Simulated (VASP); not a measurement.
Input of a VASP 6.6.1 run:

The input INCAR:

```
PREC     = Accurate       # precision mode
ENCUT    = 520            # plane-wave cutoff, eV
EDIFF    = 1E-7           # SCF threshold, eV
ISMEAR   = 0              # smearing method
SIGMA    = 0.01           # smearing width, eV
LREAL    = F              # projectors in reciprocal space
LASPH    = T              # aspherical terms in the spheres
NELM     = 120            # most SCF steps
ALGO     = Normal         # electronic algorithm
ISIF     = 2              # what is computed and relaxed
LWAVE    = F              # write WAVECAR
LCHARG   = F              # write CHGCAR
GGA      = PE             # functional
IVDW     = 12             # dispersion correction
IBRION   = 2              # ionic algorithm
NSW      = 60             # ionic steps
EDIFFG   = -0.01          # ionic threshold
GGA_COMPAT= F            
NELMIN   = 4            
NELMDL   = -8
```

KPOINTS

```
regular mesh
0
Gamma
  1 1 1
```

Contents of POSCAR:

```
SiF4
1.0
   11.0000000000      0.0000000000      0.0000000000
    0.0000000000     11.5000000000      0.0000000000
    0.0000000000      0.0000000000     12.0000000000
Si F
1 4
Direct
    0.5000000000      0.5000000000      0.5000000000
    0.5829823636      0.5793744348      0.5760671667
    0.4170176364      0.4206255652      0.5760671667
    0.4170176364      0.5793744348      0.4239328333
    0.5829823636      0.4206255652      0.4239328333
```

Potentials or basis: VASP PAW PBE potentials, release 64 (Si, F).

Command:

```sh
$ cat potpaw_PBE.64/Si/POTCAR potpaw_PBE.64/F/POTCAR > POTCAR
$ mpirun -np 1 vasp_gam > vasp.out
```

Q: Predict the gap between the frontier levels.

A: 9.16 eV.

Q: Estimate the energy gained by relaxing.

A: 0.0 meV/atom.

Q: What does it give for the dispersion energy per atom?

A: -0.013 eV.

Final structure:
```cif
data_structure
_symmetry_space_group_name_H-M 'P 1'
_symmetry_Int_Tables_number 1
_cell_length_a 11.0000
_cell_length_b 11.5000
_cell_length_c 12.0000
_cell_angle_alpha 90.000
_cell_angle_beta 90.000
_cell_angle_gamma 90.000
_cell_volume 1518.00
loop_
_atom_site_label
_atom_site_type_symbol
_atom_site_fract_x
_atom_site_fract_y
_atom_site_fract_z
_atom_site_occupancy
Si1 Si 0.50000 0.50000 0.50000 1
F1 F 0.58307 0.57945 0.57614 1
F2 F 0.41693 0.42055 0.57614 1
F3 F 0.41693 0.57945 0.42386 1
F4 F 0.58307 0.42055 0.42386 1
```

The PBE+D3(BJ) relaxation behind this (5 atoms in its input) needed 3.1 min on one MPI rank of AMD EPYC 7R43 (Zen 3). The host was shared with other jobs, which can slow a run.
